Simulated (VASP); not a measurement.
K2Ta2Ga: single point with PBE

Crystal: K2Ta2Ga.

```
CELL_PARAMETERS angstrom
-2.26351 2.26351 5.93892
2.26351 -2.26351 5.93892
2.26351 2.26351 -5.93892
ATOMIC_POSITIONS crystal
K 0.62600 0.62600 0.00000
K 0.37400 0.37400 0.00000
Ta 0.25000 0.75000 0.50000
Ta 0.75000 0.25000 0.50000
Ga 0.00000 0.00000 0.00000
```

```json
{
 "Program": "VASP 6.6.1",
 "Task": "single point",
 "Functional": "PBE",
 "Potentials or basis": "VASP PAW PBE potentials, release 64 (K_sv, Ta_pv, Ga_d)",
 "Cutoff": "520 eV",
 "k mesh": "6 × 6 × 6",
 "Occupations": "gaussian, width 0.1 eV",
 "Spin": "no spin polarisation",
 "Dipole correction": "no",
 "Further INCAR settings": "ALGO = Fast; EDIFF = 1e-06; NBANDS = 34"
}
```

```yaml
Pressure: 6.1 GPa
Largest_force: 3.267 eV/Å
Band_gap_on_the_k_mesh: zero (an odd number of electrons rules out a gap without spin polarisation)
```

Forces in eV/Å, atoms in the order of the input:
```
K    0.000  0.000 -3.267
K    0.000  0.000  3.267
Ta   0.000  0.000  0.000
Ta   0.000  0.000  0.000
Ga   0.000  0.000  0.000
```

Stress tensor (GPa, compression positive):
```
4.45 0.00 0.00
0.00 4.45 0.00
0.00 0.00 9.35
```

Levels at points of the mesh, in eV from the Fermi level:
| k point | band 22 | band 23 | band 24 | band 25 | band 26 | band 27 | band 28 | band 29 | band 30 | band 31 |
| --- | --- | --- | --- | --- | --- | --- | --- | --- | --- | --- |
| (0.00, 0.00, 0.00) | -2.50 | -2.23 | -0.31 | -0.26 | -0.26 | 0.21 | 0.31 | 1.62 | 1.63 | 1.69 |
| (0.50, 0.00, 0.00) | -1.69 | -1.63 | -1.01 | -0.83 | -0.52 | -0.33 | 0.19 | 0.35 | 0.51 | 0.61 |
| (0.50, 0.50, 0.00) | -2.57 | -2.23 | -1.37 | -0.89 | -0.62 | 0.17 | 0.48 | 1.11 | 1.15 | 1.15 |
| (0.50, 0.50, 0.50) | -2.49 | -1.65 | -1.28 | -0.79 | -0.07 | -0.07 | 0.95 | 0.95 | 2.04 | 2.69 |

Run time: 26 min on 1 thread of Oxide Virtual Turin-like Processor, with other jobs on the host, peak memory 0.39 GiB.

Caveat: the cell stands under pressure; spin-orbit coupling is left out, which moves the levels of the heavy elements; forces of over 1 eV/Å act on the atoms, so gaps and moduli don't describe the material at rest.
